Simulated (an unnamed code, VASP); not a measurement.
One calculation of Ga3Sb, two programs

```
Ga Sb
1.0
    -2.34666    2.34666    3.94310
     2.34666   -2.34666    3.94310
     2.34666    2.34666   -3.94310
Ga Sb
3 1
Direct
  0.75000 0.25000 0.50000
  0.25000 0.75000 0.50000
  0.50000 0.50000 0.00000
  0.00000 0.00000 0.00000
```

Alike in both runs: task single point; functional PBE; dispersion D3(BJ); k mesh 14 × 14 × 14; occupations gaussian, width 0.15 eV; no spin polarisation.

|  | VASP | unnamed code |
| --- | --- | --- |
| version | VASP 6.6.1 | unnamed code |
| potentials or method | VASP PAW PBE potentials, release 64 (Ga_d, Sb) | scalar-relativistic, plane waves, PAW |
| plane-wave cutoff (eV) | 520 | 420 |
| valence electrons in the cell | 44 | 54 |

```tsv
	VASP	unnamed code	unnamed code less VASP
gap on the k mesh at the Fermi level (eV)	none	none	-
pressure (GPa)	-2.0	-2.0	-0.01
traceless stress, the component that is largest in VASP (GPa)	0.87	0.87	-0.006
```

A gap of «none» marks a metal or a gap that the smearing closes. VASP's potentials hold 44 valence electrons a cell and the unnamed code's 54, so a difference there can come from the potentials and not from the codes.

Neither program's run includes spin-orbit coupling.

Run times:

- unnamed code: 46 s of wall time on 2 threads of an Arm Neoverse N1, started by `dft run input.yaml --threads 2 --pin off --max-ram 4096MiB --backend cpu --events-out ev --progress --plain --runs-dir out`.

Each run was timed once on a host shared with other jobs, which can slow it. A run may also have computed things that aren't shown. The unnamed code was a development build.
